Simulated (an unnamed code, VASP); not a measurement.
One calculation of CoO, two programs

```xyz
2
Lattice="0.0000 2.2557 2.2557 2.2557 0.0000 2.2557 2.2557 2.2557 0.0000" Properties=species:S:1:pos:R:3 pbc="T T T"
Co    0.0000    0.0000    0.0000
O     1.1278    1.1278    1.1278
```

Alike in both runs: task single point; functional PBE; k mesh 14 × 14 × 14; occupations gaussian, width 0.02 eV; collinear spin; Hubbard terms Co d U = 3.32 eV.

|  | VASP | unnamed code |
| --- | --- | --- |
| version | VASP 6.6.1 | unnamed code |
| potentials or method | VASP PAW PBE potentials, release 64 (Co_sv, O) | scalar-relativistic, plane waves, PAW |
| plane-wave cutoff (eV) | 700 | 420 |
| valence electrons in the cell | 23 | 23 |

The unnamed code gave:

- gap on the k mesh at the Fermi level (eV): 0.38
- least direct gap on the mesh (eV): 0.38
- pressure (GPa): 13.0
- net moment per atom (μB): 1.50
- size of the moment on the site where the two differ most (μB): 2.44

Problem. What did VASP give for the same quantities?

Solution. gap on the k mesh at the Fermi level (eV): 0.35; least direct gap on the mesh (eV): 0.35; pressure (GPa): 11.3; net moment per atom (μB): 1.50; size of the moment on the site where the two differ most (μB): 2.60.

Site moments also hang on the region over which each program counts them. The programs project onto different local orbitals, so the same U acts differently, and such runs can settle in different states.

Cost of the runs:

|  | VASP | unnamed code |
| --- | --- | --- |
| wall time | not given | 51 s |
| run on | 1 core | 1 thread |
| processor | Intel Xeon Platinum 8375C (Ice Lake) | Intel Xeon at 2.7 GHz |
| launch command | `mpirun -np 1 vasp_std > vasp.out` | `dft run input.yaml --threads 1 --pin off --max-ram 2560MiB --backend cpu --events-out ev --progress --plain --runs-dir out` |

Each run was timed once on a shared host, so it is rough. A run may also have computed things that aren't shown. The unnamed code was a development build. These times show the scale of the cost.
